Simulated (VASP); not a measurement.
# In2Sb (P6_3/mmc) in VASP: a series of runs

The runs below take In2Sb through single point, with r2SCAN.

Everything below comes from runs of VASP 6.6.1. Logs are shortened: lines on timing, memory, paths and dates and some standing lists are left out, and cuts for length are marked.

## Step 1: The cell of the first run

Symmetry: P6_3/mmc, No. 194, hexagonal system. The conventional cell has a = 5.253 Å, b = 5.253 Å, c = 6.447 Å, α = 90.00°, β = 90.00°, γ = 120.00°. In (site symmetry -6m2) has 5 Sb at 3.03 to 3.22 Å and 6 In at 3.43 Å within 4.0 Å. Within 4.2 Å of In (site symmetry -3m) lie 8 In at 3.22 to 3.43 Å and 6 Sb at 3.43 Å. Sb (site symmetry -6m2) has 11 In at 3.03 to 3.43 Å within 4.0 Å.

## Step 2: Single point, r2SCAN (strain -0.030 along x and y, +0.000 along z)

POSCAR reads:

```
In2Sb
1.0
    5.2529978787      0.0000000000      0.0000000000
   -2.6264989393      4.5492296090      0.0000000000
    0.0000000000      0.0000000000      6.4473186209
In Sb
4 2
Direct
    0.6666666667      0.3333333333      0.2500000000
    0.3333333333      0.6666666667      0.7500000000
    0.0000000000      0.0000000000      0.5000000000
    0.0000000000      0.0000000000      0.0000000000
    0.6666666667      0.3333333333      0.7500000000
    0.3333333333      0.6666666667      0.2500000000
```

INCAR.step1 reads:

```
PREC = Accurate
ENCUT = 550
ISMEAR = 0
SIGMA = 0.15
LREAL = F
LASPH = T
NELM = 120
NBANDS = 40
GGA = PE
ALGO = Normal
EDIFF = 1E-5
LWAVE = T
LCHARG = F
GGA_COMPAT = F
```

INCAR.step2 reads:

```
PREC = Accurate
ENCUT = 550
EDIFF = 1E-6
ISMEAR = 0
SIGMA = 0.15
LREAL = F
LASPH = T
NELM = 120
ALGO = Normal
ISIF = 2
LWAVE = F
LCHARG = T
METAGGA = R2SCAN
LMIXTAU = T
LELF = T
LVHAR = T
NBANDS = 40
ISTART = 1
GGA_COMPAT = F
```

KPOINTS reads:

```
Automatic mesh
0
Gamma
  12 12 8
```

Potentials or basis: VASP PAW PBE potentials, release 64 (In_d, Sb).

The run is started by

```
cat potpaw_PBE.64/In_d/POTCAR potpaw_PBE.64/Sb/POTCAR > POTCAR
cp INCAR.step1 INCAR
mpirun -np 1 vasp_std > vasp.out
cp INCAR.step2 INCAR
mpirun -np 1 vasp_std > vasp.out
```

OUTCAR:

```text
PREC = Accurate
   ENCUT = 550
   EDIFF = 1E-6
   ISMEAR = 0
   LREAL = F
   LASPH = T
   NELM = 120
   ISIF = 2
   METAGGA = R2SCAN
   ISTART = 1

 ion  position               nearest neighbor table
   1  0.667  0.333  0.250-   6 3.03   6 3.03   6 3.03   5 3.22   5 3.22   3 3.43   4 3.43   3 3.43
                             4 3.43   3 3.43   4 3.43
   2  0.333  0.667  0.750-   5 3.03   5 3.03   5 3.03   6 3.22   6 3.22   3 3.43   4 3.43   4 3.43
                             3 3.43   4 3.43   3 3.43
   3  0.000  0.000  0.500-   4 3.22   4 3.22   1 3.43   5 3.43   6 3.43   2 3.43   2 3.43   6 3.43
                             1 3.43   5 3.43   1 3.43   5 3.43   2 3.43   6 3.43
   4  0.000  0.000  0.000-   3 3.22   3 3.22   1 3.43   5 3.43   6 3.43   2 3.43   2 3.43   6 3.43
                             1 3.43   5 3.43   1 3.43   5 3.43   2 3.43   6 3.43
   5  0.667  0.333  0.750-   2 3.03   2 3.03   2 3.03   1 3.22   1 3.22   3 3.43   4 3.43   3 3.43
                             4 3.43   3 3.43   4 3.43
   6  0.333  0.667  0.250-   1 3.03   1 3.03   1 3.03   2 3.22   2 3.22   3 3.43   4 3.43   4 3.43
                             3 3.43   4 3.43   3 3.43

  LATTYP: Found a hexagonal cell.
 ALAT       =     5.2529978787
 C/A-ratio  =     1.2273598371

  Lattice vectors:

 A1 = (   5.2529978787,   0.0000000000,   0.0000000000)
 A2 = (  -2.6264989393,   4.5492296090,   0.0000000000)
 A3 = (   0.0000000000,   0.0000000000,   6.4473186209)

Analysis of symmetry for initial positions (statically):
=====================================================================
 Subroutine PRICEL returns:
 Original cell was already a primitive cell.

 Routine SETGRP: Setting up the symmetry group for a
 hexagonal supercell.

 Subroutine GETGRP returns: Found 24 space group operations
 (whereof 12 operations were pure point group operations)
 out of a pool of 24 trial point group operations.

The static configuration has the point symmetry D_3d.
 The point group associated with its full space group is D_6h.

Analysis of symmetry for dynamics (positions and initial velocities):
=====================================================================
 Subroutine PRICEL returns:
 Original cell was already a primitive cell.

 Routine SETGRP: Setting up the symmetry group for a
 hexagonal supercell.

 Subroutine GETGRP returns: Found 24 space group operations
 (whereof 12 operations were pure point group operations)
 out of a pool of 24 trial point group operations.

The dynamic configuration has the point symmetry D_3d.
 The point group associated with its full space group is D_6h.

 Subroutine INISYM returns: Found 24 space group operations
 (whereof 12 operations are pure point group operations),
 and found     1 'primitive' translations

----------------------------------------------------------------------------------------

                                     Primitive cell

  volume of cell :     154.0722

  direct lattice vectors                    reciprocal lattice vectors
     5.252997879  0.000000000  0.000000000     0.190367486  0.109908719  0.000000000
    -2.626498939  4.549229609  0.000000000     0.000000000  0.219817439  0.000000000
     0.000000000  0.000000000  6.447318621     0.000000000  0.000000000  0.155103239

  length of vectors
     5.252997879  5.252997879  6.447318621     0.219817439  0.219817439  0.155103239

  position of ions in fractional coordinates (direct lattice)
     0.666666667  0.333333333  0.250000000
     0.333333333  0.666666667  0.750000000
     0.000000000  0.000000000  0.500000000
     0.000000000  0.000000000  0.000000000
     0.666666667  0.333333333  0.750000000
     0.333333333  0.666666667  0.250000000

  ion indices of the primitive-cell ions
   primitive index   ion index
                 1           1
                 2           2
                 3           3
                 4           4
                 5           5
                 6           6

----------------------------------------------------------------------------------------

 KPOINTS: Automatic mesh

Automatic generation of k-mesh.
 Grid dimensions read from file:
 generate k-points for:   12   12    8

 Generating k-lattice:

  Cartesian coordinates                     Fractional coordinates (reciprocal lattice)
     0.015863957  0.009159060  0.000000000     0.083333333  0.000000000  0.000000000
     0.000000000  0.018318120  0.000000000     0.000000000  0.083333333  0.000000000
     0.000000000  0.000000000  0.019387905     0.000000000  0.000000000  0.125000000

  Length of vectors
     0.018318120  0.018318120  0.019387905

  Shift w.r.t. Gamma in fractional coordinates (k-lattice)
     0.000000000  0.000000000  0.000000000

 Subroutine IBZKPT returns following result:
 ===========================================

 Found     95 irreducible k-points:

 Following reciprocal coordinates:
            Coordinates               Weight
  0.000000  0.000000  0.000000      1.000000
  0.083333  0.000000  0.000000      6.000000
  0.166667  0.000000  0.000000      6.000000
  0.250000  0.000000  0.000000      6.000000
  0.333333  0.000000  0.000000      6.000000
  0.416667  0.000000  0.000000      6.000000
[... 16 lines left out ...]
  0.250000  0.000000  0.125000     12.000000
  0.333333  0.000000  0.125000     12.000000
 [... further k-points ...]
   k-points           NKPTS =     95   k-points in BZ     NKDIM =     95   number of bands    NBANDS=     40
   number of dos      NEDOS =    301   number of ions     NIONS =      6
   total plane-waves  NPLWV =  80000
   dimension x,y,z NGX =    40 NGY =   40 NGZ =   50
   dimension x,y,z NGXF=    80 NGYF=   80 NGZF=  100
   ions per type =               4   2
   NGX,Y,Z   is equivalent  to a cutoff of  12.66, 12.66, 12.89 a.u.
   NGXF,Y,Z  is equivalent  to a cutoff of  25.32, 25.32, 25.79 a.u.
 SYSTEM =  unknown system
   PREC   = accura    normal or accurate (medium, high low for compatibility)
   ISTART =      1    job   : 0-new  1-cont  2-samecut
   ICHARG =      0    charge: 1-file 2-atom 10-const
   ISPIN  =      1    spin polarized calculation?
   LNONCOLLINEAR =      F non collinear calculations
   LSORBIT =      F    spin-orbit coupling
   LASPH  =      T    aspherical Exc in radial PAW
   ENCUT  =  550.0 eV  40.42 Ry    6.36 a.u.  10.04 10.04 12.33*2*pi/ulx,y,z
   NELM   =    120;   NELMIN=  2; NELMDL=  0     # of ELM steps
   EDIFF  = 0.1E-05   stopping-criterion for ELM
   LREAL  =      F    real-space projection
   EDIFFG = 0.1E-04   stopping-criterion for IOM
   NSW    =      0    number of steps for IOM
   IBRION =     -1    ionic relax: 0-MD 1-quasi-New 2-CG
   NFREE  =      0    steps in history (QN), initial steepest desc. (CG)
   ISIF   =      2    stress and relaxation
   ISYM   =      2    0-nonsym 1-usesym 2-fastsym
   POTIM  = 0.5000    time-step for ionic-motion
   TEBEG  =    0.0;   TEEND  =   0.0 temperature during run
   PSTRESS=    0.0 pullay stress
   NELECT =      62.0000    total number of electrons
   NUPDOWN=      -1.0000    fix difference up-down
   EMIN   =  10.00;   EMAX   =-10.00  energy-range for DOS
   EFERMI =   0.00;   METHOD = LEGACY
   ISMEAR =     0;   SIGMA  =   0.15  broadening in eV -4-tet -1-fermi 0-gaus
   EFERMI_NEDOS =   21; number of points for ismear=-14 and -15
   IALGO  =     38    algorithm
   IMIX   =      4    mixing-type and parameters
     AMIX     =   0.40;   BMIX     =  1.00
     AMIX_MAG =   1.60;   BMIX_MAG =  1.00
  volume/ion in A,a.u.               =      25.68       173.29
  Fermi-wavevector in a.u.,A,eV,Ry     =   1.208641  2.284000 19.875568  1.460813
  Thomas-Fermi vector in A             =   2.344243
   LORBIT       =      0    0 simple, 1 ext, 2 COOP (PROOUT), +10 PAW based schemes
   METAGGA = R2SCAN    functional components
   LHFCALC =     F    Hartree Fock is set to
   AEXX    =    0.0000 exact exchange contribution
   IVDW    =     0    specifies the selected vdW correction
   LEPSILON=     F    determine dielectric tensor
   LRPA    =     F    only Hartree local field effects (RPA)
 non-spin polarized calculation
 Gauss-broadening in eV      SIGMA  =   0.15
  energy-cutoff  :      550.00
  volume of cell :      154.07
 maximum number of plane-waves:      4554
   NGX = 21   NGY = 21   NGZ = 25

 number of electron      61.9999981 magnetization

 Free energy of the ion-electron system (eV)
  ---------------------------------------------------
  ext. energy  EPLUGINS =         0.00000000
  ---------------------------------------------------
  free energy    TOTEN  =      -141.54043410 eV

  energy without entropy =     -141.50807602  energy(sigma->0) =     -141.52425506

 E-fermi :   8.2382     XC(G=0): -11.0429

 val. band max:        8.2265235805   @ k =   0.1667   0.1667   0.2500
 cond. band min:       8.2402261567   @ k =   0.3333   0.3333   0.1250
 fundamental gap:      0.0137025762
 Fermi energy:         8.2382055405

 k-point     1 :       0.0000    0.0000    0.0000
  band No.  band energies     occupation
      1      -7.3061      2.00000
      2      -7.2864      2.00000
      3      -7.2864      2.00000
      4      -7.2190      2.00000
      5      -7.2190      2.00000
      6      -7.1814      2.00000
[... 32 lines left out ...]
     39      10.7658      0.00000
     40      12.3574      0.00000

 k-point     2 :       0.0833    0.0000    0.0000
  band No.  band energies     occupation
      1      -7.3053      2.00000
      2      -7.2902      2.00000
      3      -7.2830      2.00000
      4      -7.2160      2.00000
      5      -7.2134      2.00000
      6      -7.1732      2.00000
[... 32 lines left out ...]
     39      11.2660      0.00000
     40      12.3435      0.00000

 k-point     3 :       0.1667    0.0000    0.0000
  band No.  band energies     occupation
      1      -7.3036      2.00000
      2      -7.2956      2.00000
      3      -7.2738      2.00000
      4      -7.2076      2.00000
      5      -7.1972      2.00000
      6      -7.1667      2.00000
[... 853 lines left out ...]
  band No.  band energies     occupation
      1      -7.2949      2.00000
      2      -7.2806      2.00000
      3      -7.2573      2.00000
      4      -7.1936      2.00000
      5      -7.1856      2.00000
      6      -7.1694      2.00000
[... 32 lines left out ...]
     39      12.3825      0.00000
     40      13.5485      0.00000

 k-point    24 :       0.3333    0.0000    0.1250
  band No.  band energies     occupation
      1      -7.2970      2.00000
      2      -7.2710      2.00000
      3      -7.2479      2.00000
      4      -7.1959      2.00000
      5      -7.1822      2.00000
      6      -7.1509      2.00000
[... 32 lines left out ...]
     39      13.2070      0.00000
     40      13.5854      0.00000

 [... further k-points ...]

------------------------ aborting loop because EDIFF is reached ----------------------------------------

  FORCE on cell =-STRESS in cart. coord.  units (eV):
  Direction    XX          YY          ZZ          XY          YZ          ZX
  --------------------------------------------------------------------------------------
  -------------------------------------------------------------------------------------
  Total        3.9423254      3.9423254      1.5105706      0.0000000      0.0000000      0.0000000
  in kB       40.9957502     40.9957502     15.7082349      0.0000000      0.0000000      0.0000000
  external PRESSURE =      32.5665784 kB  Pullay stress =       0.0000000 kB

 VOLUME and BASIS-vectors are now :
 -----------------------------------------------------------------------------
  energy-cutoff  :      550.00
  volume of cell :      154.07
      direct lattice vectors                 reciprocal lattice vectors
     5.252997879  0.000000000  0.000000000     0.190367486  0.109908719  0.000000000
    -2.626498939  4.549229609  0.000000000     0.000000000  0.219817439  0.000000000
     0.000000000  0.000000000  6.447318621     0.000000000  0.000000000  0.155103239

 POSITION                                       TOTAL-FORCE (eV/Angst)
 -----------------------------------------------------------------------------------
      2.62650      1.51641      1.61183         0.000000      0.000000      0.000000
     -0.00000      3.03282      4.83549        -0.000000     -0.000000      0.000000
      0.00000      0.00000      3.22366         0.000000      0.000000     -0.000000
      0.00000      0.00000      0.00000         0.000000      0.000000     -0.000000
      2.62650      1.51641      4.83549        -0.000000      0.000000     -0.000000
     -0.00000      3.03282      1.61183        -0.000000     -0.000000     -0.000000
 -----------------------------------------------------------------------------------
    total drift:                               -0.000000      0.000000     -0.000000

  FREE ENERGIE OF THE ION-ELECTRON SYSTEM (eV)
  ---------------------------------------------------
  free  energy   TOTEN  =      -141.5404340958 eV

  energy  without entropy=     -141.5080760250  energy(sigma->0) =     -141.52425506
```

Run time: 54 min. Hardware: 1 thread of Oxide Virtual Turin-like, shared host; peak memory 0.62 GiB.

Results:

* Free energy: -141.5404 eV
* Pressure: 3.3 GPa
* Band gap on the k mesh: zero (bands 31 and 32 overlap by 2.52 eV)

Levels at points of the mesh, in eV from the Fermi level:
```csv
k point,band 29,band 30,band 31,band 32,band 33,band 34
"(0.00, 0.00, 0.00)",-2.24,-1.06,-0.93,-0.51,-0.51,0.37
"(0.50, 0.00, 0.00)",-2.00,-1.71,-1.40,1.37,1.84,2.56
"(0.00, 0.00, 0.50)",-2.32,-2.32,-1.23,-1.23,-0.48,-0.48
"(0.50, 0.00, 0.50)",-0.67,-0.67,0.64,0.64,2.99,2.99
```

Caveat: the cell differs from its parent crystal (strain -0.030 along x and y, +0.000 along z); the cell stands under pressure; the PAW data sets were made with another functional, which shifts forces and pressure a little; spin-orbit coupling is left out, which moves the levels of the heavy elements.

(Part 1 of 2 ends here.)

The gap in the log of VASP goes by the Fermi energy; the results here count the filled bands.